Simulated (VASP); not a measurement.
# Zr2BN3 (P-3m1) in VASP: a series of runs, part 2 of 3

VASP 6.6.1. The steps go on from the part before.

### Step 5. Relaxation of cell and atoms, PBE

This run uses another cell than the first one, of 9.77 Å³/atom.

INCAR reads:

```
ALGO = Normal ; EDIFF = 1E-6
EDIFFG = -0.04 ; ENCUT = 600
GGA = PE ; IBRION = 2
ISIF = 3 ; ISMEAR = 0
LASPH = T ; LCHARG = F
LREAL = F ; LWAVE = F
NELM = 80 ; NSW = 90
PREC = Accurate ; SIGMA = 0.1
```

KPOINTS reads:

```
k-points
0
Gamma
  6 6 4
```

POSCAR reads:

```
Zr2BN3
1.0
    3.0266289700      0.0000000000      0.0000000000
   -1.5133144800      2.6211375700      0.0000000000
    0.0000000000      0.0000000000      7.3877682200
Zr B N
2 1 3
Direct
    0.3333333300      0.6666666700      0.6657999800
    0.6666666700      0.3333333300      0.3342000200
    0.0000000000      0.0000000000      0.0000000000
    0.3333333300      0.6666666700      0.1726190000
    0.6666666700      0.3333333300      0.8273810000
    0.0000000000      0.0000000000      0.5000000000
```

Potentials or basis: VASP PAW PBE potentials, release 64 (Zr_sv, B, N).

The run is started by

```bash
$ cat potpaw_PBE.64/Zr_sv/POTCAR potpaw_PBE.64/B/POTCAR potpaw_PBE.64/N/POTCAR > POTCAR
$ mpirun -np 1 vasp_std > vasp.out
```

OUTCAR:

```text
EDIFF = 1E-6
   EDIFFG = -0.04
   ENCUT = 600
   GGA = PE
   IBRION = 2
   ISIF = 3
   ISMEAR = 0
   LASPH = T
   LREAL = F
   NELM = 80
   NSW = 90
   PREC = Accurate

 ion  position               nearest neighbor table
   1  0.333  0.667  0.666-   5 2.12   5 2.12   5 2.12   6 2.13   6 2.13   6 2.13   2 3.01   2 3.01
                             2 3.01   3 3.02   3 3.02   3 3.02
   2  0.667  0.333  0.334-   4 2.12   4 2.12   4 2.12   6 2.13   6 2.13   6 2.13   1 3.01   1 3.01
                             1 3.01   3 3.02   3 3.02   3 3.02
   3  0.000  0.000  0.000-   1 3.02   2 3.02   1 3.02   2 3.02   2 3.02   1 3.02
   4  0.333  0.667  0.173-   2 2.12   2 2.12   2 2.12
   5  0.667  0.333  0.827-   1 2.12   1 2.12   1 2.12
   6  0.000  0.000  0.500-   1 2.13   2 2.13   1 2.13   2 2.13   2 2.13   1 2.13

  LATTYP: Found a hexagonal cell.
 ALAT       =     3.0266289700
 C/A-ratio  =     2.4409229850

  Lattice vectors:

 A1 = (   3.0266289700,   0.0000000000,   0.0000000000)
 A2 = (  -1.5133144800,   2.6211375700,   0.0000000000)
 A3 = (   0.0000000000,   0.0000000000,   7.3877682200)

Analysis of symmetry for initial positions (statically):
=====================================================================
 Subroutine PRICEL returns:
 Original cell was already a primitive cell.

 Routine SETGRP: Setting up the symmetry group for a
 hexagonal supercell.

 Subroutine GETGRP returns: Found 12 space group operations
 (whereof 12 operations were pure point group operations)
 out of a pool of 24 trial point group operations.

The static configuration has the point symmetry D_3d.

Analysis of symmetry for dynamics (positions and initial velocities):
=====================================================================
 Subroutine PRICEL returns:
 Original cell was already a primitive cell.

 Routine SETGRP: Setting up the symmetry group for a
 hexagonal supercell.

 Subroutine GETGRP returns: Found 12 space group operations
 (whereof 12 operations were pure point group operations)
 out of a pool of 24 trial point group operations.

The dynamic configuration has the point symmetry D_3d.

 Subroutine INISYM returns: Found 12 space group operations
 (whereof 12 operations are pure point group operations),
 and found     1 'primitive' translations

----------------------------------------------------------------------------------------

                                     Primitive cell

  volume of cell :      58.6087

  direct lattice vectors                    reciprocal lattice vectors
     3.026628970  0.000000000  0.000000000     0.330400591  0.190756870  0.000000000
    -1.513314480  2.621137570  0.000000000     0.000000000  0.381513741  0.000000000
     0.000000000  0.000000000  7.387768220     0.000000000  0.000000000  0.135358876

  length of vectors
     3.026628970  3.026628962  7.387768220     0.381513740  0.381513741  0.135358876

  position of ions in fractional coordinates (direct lattice)
     0.333333330  0.666666670  0.665799980
     0.666666670  0.333333330  0.334200020
     0.000000000  0.000000000  0.000000000
     0.333333330  0.666666670  0.172619000
     0.666666670  0.333333330  0.827381000
     0.000000000  0.000000000  0.500000000

  ion indices of the primitive-cell ions
   primitive index   ion index
                 1           1
                 2           2
                 3           3
[... 62 lines left out ...]
   NGX,Y,Z   is equivalent  to a cutoff of  13.18, 13.18, 13.50 a.u.
   NGXF,Y,Z  is equivalent  to a cutoff of  26.37, 26.37, 27.00 a.u.
 SYSTEM =  unknown system
   PREC   = accura    normal or accurate (medium, high low for compatibility)
   ISTART =      0    job   : 0-new  1-cont  2-samecut
   ICHARG =      2    charge: 1-file 2-atom 10-const
   ISPIN  =      1    spin polarized calculation?
   LNONCOLLINEAR =      F non collinear calculations
   LSORBIT =      F    spin-orbit coupling
   LASPH  =      T    aspherical Exc in radial PAW
   ENCUT  =  600.0 eV  44.10 Ry    6.64 a.u.   6.04  6.04 14.76*2*pi/ulx,y,z
   NELM   =     80;   NELMIN=  2; NELMDL= -5     # of ELM steps
   EDIFF  = 0.1E-05   stopping-criterion for ELM
   LREAL  =      F    real-space projection
   EDIFFG = -.4E-01   stopping-criterion for IOM
   NSW    =     90    number of steps for IOM
   IBRION =      2    ionic relax: 0-MD 1-quasi-New 2-CG
   NFREE  =      1    steps in history (QN), initial steepest desc. (CG)
   ISIF   =      3    stress and relaxation
   ISYM   =      2    0-nonsym 1-usesym 2-fastsym
   POTIM  = 0.5000    time-step for ionic-motion
   TEBEG  =    0.0;   TEEND  =   0.0 temperature during run
   PSTRESS=    0.0 pullay stress
   NELECT =      42.0000    total number of electrons
   NUPDOWN=      -1.0000    fix difference up-down
   EMIN   =  10.00;   EMAX   =-10.00  energy-range for DOS
   EFERMI =   0.00;   METHOD = LEGACY
   ISMEAR =     0;   SIGMA  =   0.10  broadening in eV -4-tet -1-fermi 0-gaus
   EFERMI_NEDOS =   21; number of points for ismear=-14 and -15
   IALGO  =     38    algorithm
   IMIX   =      4    mixing-type and parameters
     AMIX     =   0.40;   BMIX     =  1.00
     AMIX_MAG =   1.60;   BMIX_MAG =  1.00
  volume/ion in A,a.u.               =       9.77        65.92
  Fermi-wavevector in a.u.,A,eV,Ry     =   1.464998  2.768446 29.201103  2.146221
  Thomas-Fermi vector in A             =   2.580908
   LORBIT       =      0    0 simple, 1 ext, 2 COOP (PROOUT), +10 PAW based schemes
   GGA     = PE    functional components
   LHFCALC =     F    Hartree Fock is set to
   AEXX    =    0.0000 exact exchange contribution
   IVDW    =     0    specifies the selected vdW correction
   LEPSILON=     F    determine dielectric tensor
   LRPA    =     F    only Hartree local field effects (RPA)
 conjugate gradient relaxation of ions
 non-spin polarized calculation
 Gauss-broadening in eV      SIGMA  =   0.10
  energy-cutoff  :      600.00
  volume of cell :       58.61
 maximum number of plane-waves:      1980
   NGX = 13   NGY = 13   NGZ = 29

--------------------------------------- Ionic step        1  -------------------------------------------

 number of electron      42.0000000 magnetization

 Free energy of the ion-electron system (eV)
  ---------------------------------------------------
  ext. energy  EPLUGINS =         0.00000000
  ---------------------------------------------------
  free energy    TOTEN  =       -49.76998697 eV

  energy without entropy =      -49.76570798  energy(sigma->0) =      -49.76784747

------------------------ aborting loop because EDIFF is reached ----------------------------------------

  FORCE on cell =-STRESS in cart. coord.  units (eV):
  Direction    XX          YY          ZZ          XY          YZ          ZX
  --------------------------------------------------------------------------------------
  -------------------------------------------------------------------------------------
  Total       15.2546064     15.2546063     13.4332925      0.0000000     -0.0000000     -0.0000000
  in kB      417.0127431    417.0127413    367.2237751      0.0000008     -0.0000000     -0.0000000
  external PRESSURE =     400.4164198 kB  Pullay stress =       0.0000000 kB
[... 101 lines left out ...]
  FREE ENERGIE OF THE ION-ELECTRON SYSTEM (eV)
  ---------------------------------------------------
  free  energy   TOTEN  =       -51.0433829403 eV

  energy  without entropy=      -51.0382422446  energy(sigma->0) =      -51.04081259

 E-fermi :   9.8909     XC(G=0): -12.0995

 val. band max:        9.8880189726   @ k =   0.0000   0.0000   0.2500
 cond. band min:       9.9509692511   @ k =   0.1667  -0.0000   0.2500
 fundamental gap:      0.0629502785
 Fermi energy:         9.8908755024

 k-point     1 :       0.0000    0.0000    0.0000
  band No.  band energies     occupation
      1     -39.5759      2.00000
      2     -39.4829      2.00000
      3     -18.2384      2.00000
      4     -17.5037      2.00000
      5     -17.2196      2.00000
      6     -17.2196      2.00000
[... 661 lines left out ...]
     24      11.5089      0.00000
     25      13.0120      0.00000

[... ionic steps 4 to 12 ...]

--------------------------------------- Ionic step       13  -------------------------------------------

 number of electron      42.0000000 magnetization

------------------------ aborting loop because EDIFF is reached ----------------------------------------
[... 75 lines left out ...]
--------------------------------------- Ionic step       15  -------------------------------------------

 number of electron      42.0000001 magnetization

 Free energy of the ion-electron system (eV)
  ---------------------------------------------------
  ext. energy  EPLUGINS =         0.00000000
  ---------------------------------------------------
  free energy    TOTEN  =       -51.76755650 eV

  energy without entropy =      -51.76053684  energy(sigma->0) =      -51.76404667

 E-fermi :  11.1768     XC(G=0): -12.6080

 val. band max:       11.0963922260   @ k =   0.1667   0.1667   0.0000
 cond. band min:      11.2087604768   @ k =   0.1667   0.1667   0.2500
 fundamental gap:      0.1123682508
 Fermi energy:        11.1768373799

 k-point     1 :       0.0000    0.0000    0.0000
  band No.  band energies     occupation
      1     -38.2339      2.00000
      2     -38.1422      2.00000
      3     -16.9835      2.00000
      4     -16.1793      2.00000
      5     -15.7258      2.00000
      6     -15.7258      2.00000
[... 694 lines left out ...]
  FREE ENERGIE OF THE ION-ELECTRON SYSTEM (eV)
  ---------------------------------------------------
  free  energy   TOTEN  =       -51.7675564985 eV

  energy  without entropy=      -51.7605368395  energy(sigma->0) =      -51.76404667

 reached required accuracy - stopping structural energy minimisation
```

It took 3.4 min on 1 thread of Intel Xeon 6975P-C (Granite Rapids), shared host; peak memory 0.2 GiB.

What came out:

| Item | Value |
| --- | --- |
| Free energy | -51.7676 eV |
| Relaxed volume | 10.14 Å³/atom |
| Relaxed cell | a = 3.056 Å, b = 3.056 Å, c = 7.522 Å, α = 90.00°, β = 90.00°, γ = 120.00° |
| Space group after relaxing (to 0.1 Å) | P-3m1 (No. 164) |
| Energy gained by relaxing | 332.9 meV/atom |
| Ionic steps | 15 |
| Pressure after relaxing | 0.0 GPa |
| Largest force after relaxing | 0.032 eV/Å |
| Band gap on the k mesh | zero (bands 21 and 22 overlap by 1.25 eV) |

Forces in eV/Å, atoms in the order of the input:
```
Zr   0.000  0.000  0.032
Zr   0.000  0.000 -0.032
B    0.000  0.000  0.000
N    0.000  0.000  0.027
N    0.000  0.000 -0.027
N    0.000  0.000  0.000
```

Stress tensor (GPa, compression positive):
```
-0.21  0.00  0.00
 0.00 -0.21  0.00
 0.00  0.00  0.35
```

The path:
```csv
step,energy change (eV),largest force (eV/Å),pressure (GPa),volume (Å³)
1,0.0000,4.1190,40.04,58.61
2,0.8391,1.4397,-33.47,81.85
3,-1.2734,0.9305,-6.09,67.38
4,-1.2794,1.0812,-4.14,66.82
5,-1.2795,1.1283,-3.53,66.65
6,-1.4606,1.4430,-3.20,65.22
7,-1.7429,2.4314,0.84,61.07
8,-1.8019,2.2605,1.24,60.65
9,-1.8556,1.8164,2.96,59.75
10,-1.8959,1.5675,1.91,60.03
11,-1.9727,0.7845,-0.98,60.88
12,-1.9340,0.9273,-5.50,62.59
13,-1.9903,0.2251,-2.75,61.47
14,-1.9961,0.0849,-1.25,61.12
15,-1.9976,0.0319,-0.02,60.84
```

Final structure:
```xyz
6
Lattice="3.0560 0.0000 0.0000 -1.5280 2.6466 0.0000 0.0000 0.0000 7.5219" Properties=species:S:1:pos:R:3 pbc="T T T"
Zr    0.0000    1.7644    5.0912
Zr    1.5280    0.8822    2.4308
B     0.0000    0.0000    0.0000
N     0.0000    1.7644    0.9499
N     1.5280    0.8822    6.5720
N     0.0000    0.0000    3.7610
```

Caveat: the k points lie up to 0.40 Å⁻¹ apart in the final cell, too coarse for converged energies and pressures of a metal.

(Continued in part 3 of 3.)

The gap in the log of VASP goes by the Fermi energy; the results here count the filled bands.